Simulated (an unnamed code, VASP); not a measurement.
## TiO2: VASP beside the unnamed code

```
Ti O
1.0
    -1.91021    1.91021    4.87848
     1.91021   -1.91021    4.87848
     1.91021    1.91021   -4.87848
Ti O
2 4
Direct
  0.00000 0.00000 0.00000
  0.75000 0.25000 0.50000
  0.20546 0.20546 0.00000
  0.95546 0.45546 0.50000
  0.54454 0.04454 0.50000
  0.79454 0.79454 0.00000
```

Alike in both runs: functional PBE; k mesh 8 × 8 × 8; occupations gaussian, width 0.1 eV; no spin polarisation; Hubbard terms Ti d U = 4.0 eV.

The unnamed code relaxed the structure, and its values are those at the end. VASP's run is a single point on that final structure, the one shown.

|  | VASP | unnamed code |
| --- | --- | --- |
| version | VASP 6.6.1 | unnamed code |
| potentials or method | VASP PAW PBE potentials, release 64 (Ti_sv, O) | scalar-relativistic, plane waves, PAW |
| plane-wave cutoff (eV) | 600 | 520 |
| valence electrons in the cell | 48 | 48 |

```csv
,VASP,unnamed code,unnamed code less VASP
gap on the k mesh at the Fermi level (eV),2.68,2.64,-0.039
least direct gap on the mesh (eV),2.95,2.91,-0.041
pressure (GPa),4.1,0.1,-3.95
rms of the force components (eV/Å),0.075,0.004,-0.0712
```

The programs project onto different local orbitals, so the same U acts differently, and such runs can settle in different states.

Time and hardware:

- unnamed code: 87 s of wall time on 2 threads of an Intel Xeon at 2.5 GHz (Skylake/Cascade Lake), started by `dft run input.yaml --threads 2 --pin off --max-ram 4096MiB --backend cpu --events-out ev --progress --plain --runs-dir out`.

Each time is that of a single run on a shared host, so it is rough. The unnamed code's time covers its whole relaxation, of 5 steps. The unnamed code was a development build. These times show the scale of the cost.
